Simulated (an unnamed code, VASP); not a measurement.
Two plane-wave programs on Ga3O2

INCAR

```
SYSTEM = Ga3O2
PREC     = Accurate       ! precision mode
ENCUT    = 520            ! plane-wave cutoff, eV
EDIFF    = 1E-6           ! SCF threshold, eV
ISMEAR   = 0              ! smearing method
SIGMA    = 0.1            ! smearing width, eV
LREAL    = .FALSE.        ! projectors in reciprocal space
LASPH    = .TRUE.         ! aspherical terms in the spheres
NELM     = 150            ! most SCF steps
ALGO     = Normal         ! electronic algorithm
ISIF     = 2              ! what is computed and relaxed
LWAVE    = .FALSE.        ! write WAVECAR
LCHARG   = .FALSE.        ! write CHGCAR
ISPIN    = 2              ! spin polarisation
MAGMOM   = 0 0 0 1 1      ! initial moments
LORBIT   = 11             ! projections on sites
GGA      = PE             ! functional
NBANDS   = 38             ! bands
```

KPOINTS

```
regular mesh
0
G
  6 6 2
  0 0 0
```

The input POSCAR:

```
Ga3O2
1.0
    3.5358792223      0.0000000000      0.0000000000
    0.0000000000      3.5358792223      0.0000000000
    0.0000000000      0.0000000000      8.0754147456
Ga O
3 2
Direct
    0.0000000000      0.0000000000      0.6907058872
    0.0000000000      0.0000000000      0.3092941128
    0.5000000000      0.5000000000      0.5000000000
    0.0000000000      0.0000000000      0.0848733732
    0.0000000000      0.0000000000      0.9151266268
```

Input for the unnamed code:

```yaml
crystal:
  lattice:
    - [3.5358792223, 0.0, 0.0]
    - [0.0, 3.5358792223, 0.0]
    - [0.0, 0.0, 8.0754147456]
  atoms:
    - { symbol: Ga, position: [0.0, 0.0, 0.6907058872] }
    - { symbol: Ga, position: [0.0, 0.0, 0.3092941128] }
    - { symbol: Ga, position: [0.5, 0.5, 0.5] }
    - { symbol: O, position: [0.0, 0.0, 0.0848733732], spin: 1.0 }
    - { symbol: O, position: [0.0, 0.0, 0.9151266268], spin: 1.0 }
basis:
  ecutwfc: 420
kpoints:
  mp_grid: { grid: [6, 6, 2] }
hamiltonian:
  xc: pbe
scf:
  occupations: { method: gaussian, width: 0.1 }
  lower_state_search: "off"
output:
  forces: true
  stress: true
  eigenvalues: true
  populations: true
magnetization:
  spin_polarized: true
```

Alike in both runs: task single point; functional PBE; k mesh 6 × 6 × 2; occupations gaussian, width 0.1 eV; collinear spin.

```csv
,VASP,unnamed code
version,VASP 6.6.1,unnamed code
potentials or method,"VASP PAW PBE potentials, release 64 (Ga_d, O)","scalar-relativistic, plane waves, PAW"
plane-wave cutoff (eV),520,420
valence electrons in the cell,51,51
```

|  | VASP | unnamed code | unnamed code less VASP |
| --- | --- | --- | --- |
| gap on the k mesh at the Fermi level (eV) | none | none | - |
| pressure (GPa) | 0.4 | 0.2 | -0.16 |
| traceless stress, the component that is largest in VASP (GPa) | 0.44 | -0.02 | -0.459 |
| rms of the force components (eV/Å) | 0.083 | 0.014 | -0.0688 |
| net moment per atom (μB) | 0.00 | 0.00 | 0.000 |

Atom by atom the forces differ by 0.076 eV/Å (rms over components). A gap of «none» marks a metal or a gap that the smearing closes. The unnamed code's warnings: seeded moment not kept.

The k mesh is coarse, so the values compare programs but aren't converged.

Time and hardware:

|  | unnamed code | VASP |
| --- | --- | --- |
| wall time | 13 s | not given |
| run on | 1 thread | 1 core |
| processor | Intel Xeon Platinum 8259CL (Skylake/Cascade Lake) | Intel Xeon 8259CL |
| launch command | `dft run input.yaml --threads 1 --pin off --max-ram 2560MiB --backend cpu --events-out ev --progress --plain --runs-dir out` | `mpirun -np 1 vasp_std > vasp.out` |

Each time is that of a single run on a host shared with other jobs, which can slow it. A time includes anything else that the run computed. The unnamed code was a development build. These times show the scale of the cost.
